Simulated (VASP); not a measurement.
Here is a VASP 6.6.1 calculation.

INCAR

```
ALGO = Normal ; EDIFF = 1E-6
ENCUT = 500 ; GGA = PE
GGA_COMPAT = False ; ISIF = 2
ISMEAR = 0 ; LASPH = True
LCHARG = False ; LREAL = False
LWAVE = False ; NBANDS = 26
NELM = 120 ; PREC = Accurate
SIGMA = 0.15
```

The input KPOINTS:

```
k-points
0
Gamma
  3 3 3
```

File POSCAR:

```
Hg2SbI
1.0
    5.4328416611      0.0000000028      0.0000000000
   -2.7164208330      4.7049788919      0.0000000000
    0.0000000000      0.0000000000      6.1689498430
Hg Sb I
2 1 1
Direct
    0.3333333333      0.6666666667      0.5000000000
    0.6666666667      0.3333333333      0.5000000000
    0.0000000000      0.0000000000      0.5000000000
    0.0000000000      0.0000000000      0.0000000000
```

Potentials or basis: VASP PAW PBE potentials, release 64 (Hg, Sb, I).

Run with:

```sh
$ cat potpaw_PBE.64/Hg/POTCAR potpaw_PBE.64/Sb/POTCAR potpaw_PBE.64/I/POTCAR > POTCAR
$ mpirun -np 1 vasp_std > vasp.out
```

**Question.** Predict the band gap on the k mesh.

**Answer.** Zero (bands 18 and 19 overlap by 1.78 eV).

**Question.** What does it give for the pressure?

**Answer.** 0.2 GPa.

Stress tensor (GPa, compression positive):
```
0.21 0.00 0.00
0.00 0.21 0.00
0.00 0.00 0.07
```

Caveat: the k points lie up to 0.45 Å⁻¹ apart, too coarse for converged energies and pressures of a metal; spin-orbit coupling is left out, which moves the levels of the heavy elements.

Cost: the PBE single point behind this (4 atoms in its input) took 36 s of wall time on one MPI rank of Intel Xeon 8481C. The host was shared, so the time is rough.
